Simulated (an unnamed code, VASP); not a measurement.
# MnCoC6N6 in VASP and in the unnamed code

```
Mn Co C N
1.0
     0.00000    5.07366    5.07366
     5.07366    0.00000    5.07366
     5.07366    5.07366    0.00000
Mn Co C N
1 1 6 6
Direct
  0.50000 0.50000 0.50000
  0.00000 0.00000 0.00000
  0.81537 0.18463 0.18463
  0.18463 0.81537 0.18463
  0.18463 0.18463 0.81537
  0.18463 0.81537 0.81537
  0.81537 0.18463 0.81537
  0.81537 0.81537 0.18463
  0.70048 0.29952 0.29952
  0.29952 0.70048 0.29952
  0.29952 0.29952 0.70048
  0.29952 0.70048 0.70048
  0.70048 0.29952 0.70048
  0.70048 0.70048 0.29952
```

Alike in both runs: functional PBE; k mesh 4 × 4 × 4; occupations gaussian, width 0.1 eV; collinear spin.

The unnamed code relaxed the structure, and its values are those at the end. VASP's run is a single point on that final structure, the one shown.

|  | VASP | unnamed code |
| --- | --- | --- |
| version | VASP 6.6.1 | unnamed code |
| potentials or method | VASP PAW PBE potentials, release 64 (Mn_pv, Co, C, N) | scalar-relativistic, plane waves, PAW |
| plane-wave cutoff (eV) | 520 | 420 |
| valence electrons in the cell | 76 | 86 |

```csv
,VASP,unnamed code,unnamed code less VASP
gap on the k mesh at the Fermi level (eV),none,none,-
pressure (GPa),-2.9,-0.1,+2.83
rms of the force components (eV/Å),0.500,0.001,-0.4986
net moment per atom (μB),0.14,0.29,+0.143
size of the moment on the site where the two differ most (μB),1.85,3.21,+1.355
```

The net moments are unlike, so the other rows may belong to different states. Site moments also hang on the region over which each program counts them. A gap of «none» marks a metal or a gap that the smearing closes. VASP's potentials hold 76 valence electrons a cell and the unnamed code's 86, so a difference there can come from the potentials and not from the codes.

Noted on VASP's run: the standard files for N, O and F lose accuracy on very short bonds.

Time and hardware:

- unnamed code: 52 s of wall time on 1 thread of an Intel Xeon 6975P-C (Granite Rapids), started by `dft run input.yaml --threads 1 --pin off --max-ram 2560MiB --backend cpu --events-out ev --progress --plain --runs-dir out`.

Each run was timed once on a host shared with other jobs, which can slow it. The unnamed code's time covers its whole relaxation, of 5 steps. The unnamed code was a development build. These times show the scale of the cost.
